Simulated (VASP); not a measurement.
# MgH4Cl2O2 in VASP: single point with BLYP

Aim: the single point of MgH4Cl2O2 with BLYP.

Everything below comes from runs of VASP 6.6.1. Logs are shortened: lines on timing, memory, paths and dates and some standing lists are left out, and cuts for length are marked.

### Step 1. The cell of the first run

The cell holds a slab with vacuum, 9 atoms: a = 5.627 Å, b = 6.557 Å, c = 12.712 Å, α = 90.00°, β = 90.00°, γ = 97.33°.

### Step 2. Single point, BLYP

Input file INCAR:

```
PREC = Accurate
ENCUT = 520
EDIFF = 1E-6
ISMEAR = -1
SIGMA = 0.1
LREAL = F
LASPH = T
NELM = 120
ALGO = Normal
ISIF = 2
LWAVE = F
LCHARG = F
GGA = B5
ALDAX = 1.0
AGGAX = 1.0
AGGAC = 1.0
ALDAC = 0.0
NBANDS = 26
GGA_COMPAT = F
NELMDL = -8
```

Input file KPOINTS:

```
Automatic mesh
0
Gamma
  3 3 1
  0.5 0.5 0
```

Input file POSCAR:

```
MgH4Cl2O2
1.0
   -5.6274210000      0.0000000000      0.0000000000
    0.8365010000      6.5036490000      0.0000000000
    0.0000000000      0.0000000000    -12.7120950000
Mg Cl O H
1 2 2 4
Direct
    0.9761590000      0.1990200000      0.7686130000
    0.7537120000      0.8860420000      0.8527960000
    0.2512030000      0.2817160000      0.9500930000
    0.2411000000      0.7892190000      0.9718880000
    0.7559570000      0.3791020000      0.8353360000
    0.2314660000      0.6472790000      0.9705360000
    0.4232890000      0.8060550000      0.9371270000
    0.7289820000      0.5300010000      0.8377850000
    0.6034820000      0.3457490000      0.8745470000
```

Potentials or basis: VASP PAW PBE potentials, release 64 (Mg, Cl, O, H).

Started as:

```console
$ cat potpaw_PBE.64/Mg/POTCAR potpaw_PBE.64/Cl/POTCAR potpaw_PBE.64/O/POTCAR potpaw_PBE.64/H/POTCAR > POTCAR
$ mpirun -np 1 vasp_std > vasp.out
```

OUTCAR:

```text
PREC = Accurate
   ENCUT = 520
   EDIFF = 1E-6
   ISMEAR = -1
   LREAL = F
   LASPH = T
   NELM = 120
   ISIF = 2
   GGA = B5
   NELMDL = -8

 ion  position               nearest neighbor table
   1  0.976  0.199  0.769-   5 2.01   2 2.50   3 2.79
   2  0.754  0.886  0.853-   1 2.50
   3  0.251  0.282  0.950-   1 2.79
   4  0.241  0.789  0.972-   6 0.93   7 1.11
   5  0.756  0.379  0.835-   9 0.99   8 1.02   1 2.01
   6  0.231  0.647  0.971-   4 0.93
   7  0.423  0.806  0.937-   4 1.11
   8  0.729  0.530  0.838-   5 1.02
   9  0.603  0.346  0.875-   5 0.99

  LATTYP: Found a simple monoclinic cell.
 ALAT       =     5.6274210000
 B/A-ratio  =     2.2589557454
 C/A-ratio  =     1.1652271655
 COS(beta)  =    -0.1275693835

  Lattice vectors:

 A1 = (  -5.6274210000,   0.0000000000,   0.0000000000)
 A2 = (   0.0000000000,   0.0000000000,  12.7120950000)
 A3 = (   0.8365010000,   6.5036490000,   0.0000000000)

Analysis of symmetry for initial positions (statically):
=====================================================================
 Subroutine PRICEL returns:
 Original cell was already a primitive cell.

 Routine SETGRP: Setting up the symmetry group for a
 simple monoclinic supercell.

 Subroutine GETGRP returns: Found  1 space group operations
 (whereof  1 operations were pure point group operations)
 out of a pool of  4 trial point group operations.

The static configuration has the point symmetry C_1 .

Analysis of symmetry for dynamics (positions and initial velocities):
=====================================================================
 Subroutine PRICEL returns:
 Original cell was already a primitive cell.

 Routine SETGRP: Setting up the symmetry group for a
 simple monoclinic supercell.

 Subroutine GETGRP returns: Found  1 space group operations
 (whereof  1 operations were pure point group operations)
 out of a pool of  4 trial point group operations.

The dynamic configuration has the point symmetry C_1 .

 Subroutine INISYM returns: Found  1 space group operations
 (whereof  1 operations are pure point group operations),
 and found     1 'primitive' translations

----------------------------------------------------------------------------------------

                                     Primitive cell

  volume of cell :     465.2471

  direct lattice vectors                    reciprocal lattice vectors
    -5.627421000  0.000000000  0.000000000    -0.177701295  0.022855986  0.000000000
     0.836501000  6.503649000  0.000000000     0.000000000  0.153759835  0.000000000
     0.000000000  0.000000000-12.712095000     0.000000000  0.000000000 -0.078665240

  length of vectors
     5.627421000  6.557223821 12.712095000     0.179165137  0.153759835  0.078665240

  position of ions in fractional coordinates (direct lattice)
     0.976159000  0.199020000  0.768613000
     0.753712000  0.886042000  0.852796000
     0.251203000  0.281716000  0.950093000
     0.241100000  0.789219000  0.971888000
     0.755957000  0.379102000  0.835336000
     0.231466000  0.647279000  0.970536000
     0.423289000  0.806055000  0.937127000
     0.728982000  0.530001000  0.837785000
     0.603482000  0.345749000  0.874547000

  ion indices of the primitive-cell ions
   primitive index   ion index
                 1           1
                 2           2
                 3           3
                 4           4
                 5           5
                 6           6
                 7           7
                 8           8
                 9           9

----------------------------------------------------------------------------------------

 KPOINTS: Automatic mesh

Automatic generation of k-mesh.
 Grid dimensions read from file:
 generate k-points for:    3    3    1

 Generating k-lattice:

  Cartesian coordinates                     Fractional coordinates (reciprocal lattice)
    -0.059233765  0.007618662  0.000000000     0.333333333  0.000000000  0.000000000
     0.000000000  0.051253278  0.000000000     0.000000000  0.333333333  0.000000000
     0.000000000  0.000000000 -0.078665240     0.000000000  0.000000000  1.000000000

  Length of vectors
     0.059721712  0.051253278  0.078665240

  Shift w.r.t. Gamma in fractional coordinates (k-lattice)
     0.500000000  0.500000000  0.000000000

 Subroutine IBZKPT returns following result:
 ===========================================

 Found      5 irreducible k-points:

 Following reciprocal coordinates:
            Coordinates               Weight
  0.166667  0.166667  0.000000      2.000000
  0.500000  0.166667  0.000000      2.000000
 -0.166667  0.166667  0.000000      2.000000
  0.166667  0.500000  0.000000      2.000000
  0.500000  0.500000  0.000000      1.000000
   k-points           NKPTS =      5   k-points in BZ     NKDIM =      5   number of bands    NBANDS=     26
   number of dos      NEDOS =    301   number of ions     NIONS =      9
   total plane-waves  NPLWV = 201600
   dimension x,y,z NGX =    42 NGY =   50 NGZ =   96
   dimension x,y,z NGXF=    84 NGYF=  100 NGZF=  192
   ions per type =               1   2   2   4
   NGX,Y,Z   is equivalent  to a cutoff of  12.41, 12.68, 12.55 a.u.
   NGXF,Y,Z  is equivalent  to a cutoff of  24.82, 25.35, 25.11 a.u.
 SYSTEM =  unknown system
   PREC   = accura    normal or accurate (medium, high low for compatibility)
   ISTART =      0    job   : 0-new  1-cont  2-samecut
   ICHARG =      2    charge: 1-file 2-atom 10-const
   ISPIN  =      1    spin polarized calculation?
   LNONCOLLINEAR =      F non collinear calculations
   LSORBIT =      F    spin-orbit coupling
   LASPH  =      T    aspherical Exc in radial PAW
   ENCUT  =  520.0 eV  38.22 Ry    6.18 a.u.  10.46 12.19 23.64*2*pi/ulx,y,z
   NELM   =    120;   NELMIN=  2; NELMDL= -8     # of ELM steps
   EDIFF  = 0.1E-05   stopping-criterion for ELM
   LREAL  =      F    real-space projection
   EDIFFG = 0.1E-04   stopping-criterion for IOM
   NSW    =      0    number of steps for IOM
   IBRION =     -1    ionic relax: 0-MD 1-quasi-New 2-CG
   NFREE  =      0    steps in history (QN), initial steepest desc. (CG)
   ISIF   =      2    stress and relaxation
   ISYM   =      2    0-nonsym 1-usesym 2-fastsym
   POTIM  = 0.5000    time-step for ionic-motion
   TEBEG  =    0.0;   TEEND  =   0.0 temperature during run
   PSTRESS=    0.0 pullay stress
   NELECT =      32.0000    total number of electrons
   NUPDOWN=      -1.0000    fix difference up-down
   EMIN   =  10.00;   EMAX   =-10.00  energy-range for DOS
   EFERMI =   0.00;   METHOD = LEGACY
   ISMEAR =    -1;   SIGMA  =   0.10  broadening in eV -4-tet -1-fermi 0-gaus
   EFERMI_NEDOS =   21; number of points for ismear=-14 and -15
   IALGO  =     38    algorithm
   IMIX   =      4    mixing-type and parameters
     AMIX     =   0.40;   BMIX     =  1.00
     AMIX_MAG =   1.60;   BMIX_MAG =  1.00
  volume/ion in A,a.u.               =      51.69       348.85
  Fermi-wavevector in a.u.,A,eV,Ry     =   0.670755  1.267542  6.121419  0.449912
  Thomas-Fermi vector in A             =   1.746368
   LORBIT       =      0    0 simple, 1 ext, 2 COOP (PROOUT), +10 PAW based schemes
   GGA     = B5    functional components
   LHFCALC =     F    Hartree Fock is set to
   AEXX    =    0.0000 exact exchange contribution
   IVDW    =     0    specifies the selected vdW correction
   LEPSILON=     F    determine dielectric tensor
   LRPA    =     F    only Hartree local field effects (RPA)
 non-spin polarized calculation
  energy-cutoff  :      520.00
  volume of cell :      465.25
 maximum number of plane-waves:     12535
 NGX is ok and might be reduce to    42
   NGX = 21   NGY = 25   NGZ = 47

 number of electron      32.0000012 magnetization

 Free energy of the ion-electron system (eV)
  ---------------------------------------------------
  ext. energy  EPLUGINS =         0.00000000
  ---------------------------------------------------
  free energy    TOTEN  =       -34.80395798 eV

  energy without entropy =      -34.77747406  energy(sigma->0) =      -34.79071602

 E-fermi :  -3.4322     XC(G=0):  -2.8936

 val. band max:       -3.8298605740   @ k =   0.5000   0.1667   0.0000
 cond. band min:      -3.0490975873   @ k =  -0.1667   0.1667   0.0000
 fundamental gap:      0.7807629867
 Fermi energy:        -3.4322485105

 k-point     1 :       0.1667    0.1667    0.0000
  band No.  band energies     occupation
      1     -24.6562      2.00000
      2     -21.7191      2.00000
      3     -17.3115      2.00000
      4     -16.4708      2.00000
      5     -11.3723      2.00000
      6     -11.0150      2.00000
      7      -8.8201      2.00000
      8      -7.1607      2.00000
      9      -6.9799      2.00000
     10      -6.1570      2.00000
     11      -5.3839      2.00000
     12      -5.3136      2.00000
     13      -5.0318      2.00000
     14      -4.6495      1.99999
     15      -4.2599      1.99949
     16      -3.8954      1.98071
     17      -3.0364      0.03748
     18       0.3757      0.00000
     19       0.7815      0.00000
     20       1.1543      0.00000
     21       1.9387      0.00000
     22       2.5464      0.00000
     23       2.9679      0.00000
     24       3.3565      0.00000
     25       3.6226      0.00000
     26       3.9267      0.00000

 k-point     2 :       0.5000    0.1667    0.0000
  band No.  band energies     occupation
      1     -24.6552      2.00000
      2     -21.7172      2.00000
      3     -17.3157      2.00000
      4     -16.4844      2.00000
      5     -11.3727      2.00000
      6     -10.9831      2.00000
      7      -8.8336      2.00000
      8      -7.1801      2.00000
      9      -6.9214      2.00000
     10      -6.1134      2.00000
     11      -5.4293      2.00000
     12      -5.3300      2.00000
     13      -5.0522      2.00000
     14      -4.7471      2.00000
     15      -4.2474      1.99942
     16      -3.8299      1.96317
     17      -2.9096      0.01069
     18      -0.1042      0.00000
     19       0.9469      0.00000
     20       1.6512      0.00000
     21       2.3038      0.00000
     22       2.4329      0.00000
     23       2.9104      0.00000
     24       3.1941      0.00000
     25       3.2531      0.00000
     26       3.7287      0.00000

 k-point     3 :      -0.1667    0.1667    0.0000
  band No.  band energies     occupation
      1     -24.6562      2.00000
      2     -21.7191      2.00000
      3     -17.3107      2.00000
      4     -16.4720      2.00000
      5     -11.3686      2.00000
      6     -11.0184      2.00000
      7      -8.8137      2.00000
      8      -7.1639      2.00000
      9      -7.0133      2.00000
     10      -6.1269      2.00000
     11      -5.4062      2.00000
     12      -5.3103      2.00000
     13      -5.0164      2.00000
     14      -4.6267      1.99999
     15      -4.2688      1.99953
     16      -3.8926      1.98016
     17      -3.0491      0.04243
     18       0.5115      0.00000
     19       0.7195      0.00000
     20       1.1838      0.00000
     21       1.7792      0.00000
     22       2.5085      0.00000
     23       2.9863      0.00000
     24       3.3784      0.00000
     25       3.6806      0.00000
     26       3.7928      0.00000

 k-point     4 :       0.1667    0.5000    0.0000
  band No.  band energies     occupation
      1     -24.6556      2.00000
      2     -21.7183      2.00000
      3     -17.3260      2.00000
      4     -16.4771      2.00000
      5     -11.3215      2.00000
      6     -10.9560      2.00000
      7      -8.7786      2.00000
      8      -7.1515      2.00000
      9      -6.9623      2.00000
     10      -6.2891      2.00000
     11      -5.4680      2.00000
     12      -5.3116      2.00000
     13      -5.0750      2.00000
     14      -4.6284      1.99999
     15      -4.4892      1.99995
     16      -3.9046      1.98239
     17      -2.9644      0.01842
     18       0.0437      0.00000
     19       0.7708      0.00000
     20       1.8165      0.00000
     21       2.2165      0.00000
     22       2.5932      0.00000
     23       2.8195      0.00000
     24       3.1307      0.00000
     25       3.6549      0.00000
     26       4.0124      0.00000

 k-point     5 :       0.5000    0.5000    0.0000
  band No.  band energies     occupation
      1     -24.6545      2.00000
      2     -21.7163      2.00000
      3     -17.3291      2.00000
      4     -16.4921      2.00000
      5     -11.3147      2.00000
      6     -10.9299      2.00000
      7      -8.7864      2.00000
      8      -7.1701      2.00000
      9      -6.9547      2.00000
     10      -6.1851      2.00000
     11      -5.5366      2.00000
     12      -5.3934      2.00000
     13      -5.0650      2.00000
     14      -4.6964      1.99999
     15      -4.4411      1.99992
     16      -3.8377      1.96589
     17      -2.8607      0.00657
     18       0.0973      0.00000
     19       0.5348      0.00000
     20       1.7242      0.00000
     21       2.1125      0.00000
     22       2.8576      0.00000
     23       3.2384      0.00000
     24       3.4200      0.00000
     25       3.5050      0.00000
     26       3.7407      0.00000

------------------------ aborting loop because EDIFF is reached ----------------------------------------

  FORCE on cell =-STRESS in cart. coord.  units (eV):
  Direction    XX          YY          ZZ          XY          YZ          ZX
  --------------------------------------------------------------------------------------
  -------------------------------------------------------------------------------------
  Total       -3.4586799      2.2295294     -6.1721110     -0.5081029      0.5427465      1.4763585
  in kB      -11.9107011      7.6778594    -21.2549788     -1.7497606      1.8690631      5.0841550
  external PRESSURE =      -8.4959402 kB  Pullay stress =       0.0000000 kB

 VOLUME and BASIS-vectors are now :
 -----------------------------------------------------------------------------
  energy-cutoff  :      520.00
  volume of cell :      465.25
      direct lattice vectors                 reciprocal lattice vectors
    -5.627421000  0.000000000  0.000000000    -0.177701295  0.022855986  0.000000000
     0.836501000  6.503649000  0.000000000     0.000000000  0.153759835  0.000000000
     0.000000000  0.000000000-12.712095000     0.000000000  0.000000000 -0.078665240

 POSITION                                       TOTAL-FORCE (eV/Angst)
 -----------------------------------------------------------------------------------
     -5.32678      1.29436     -9.77068         0.327134     -0.535500     -3.320774
     -3.50028      5.76251    -10.84082        -0.430302      0.441747      1.277151
     -1.17797      1.83218    -12.07767        -0.006777      0.098036      1.621397
     -0.69659      5.13280    -12.35473        -3.757487      2.787850      1.657471
     -3.93697      2.46555    -10.61887         1.036016      2.052142      0.478089
     -0.76111      4.20968    -12.33755         0.579374     -3.448087     -0.367362
     -1.70776      5.24230    -11.91285         3.255347      0.559094     -1.458764
     -3.65894      3.44694    -10.65000        -1.540077     -0.217571      0.634054
     -3.10683      2.24863    -11.11732         0.536772     -1.737712     -0.521263
 -----------------------------------------------------------------------------------
    total drift:                               -0.000949      0.000352     -0.000969

  FREE ENERGIE OF THE ION-ELECTRON SYSTEM (eV)
  ---------------------------------------------------
  free  energy   TOTEN  =       -34.8039579783 eV

  energy  without entropy=      -34.7774740634  energy(sigma->0) =      -34.79071602
```

Run time: 4.8 min. Hardware: 1 thread of Intel Xeon 8481C, shared host; peak memory 0.48 GiB.

What came out:

```yaml
Free_energy: -34.8040 eV
Largest_force: 4.964 eV/Å
Band_gap_on_the_k_mesh: 0.78 eV (least direct gap 0.84 eV)
```

Forces on the atoms (eV/Å):
```
Mg   0.327 -0.535 -3.321
Cl  -0.430  0.442  1.277
Cl  -0.007  0.098  1.621
O   -3.757  2.788  1.657
O    1.036  2.052  0.478
H    0.579 -3.448 -0.367
H    3.255  0.559 -1.459
H   -1.540 -0.218  0.634
H    0.537 -1.738 -0.521
```

Caveat: there is no dipole correction, which matters where the two faces differ; semilocal functionals underestimate gaps, and a narrow one can read as zero; the PAW data sets were made with another functional, which shifts forces and pressure a little.
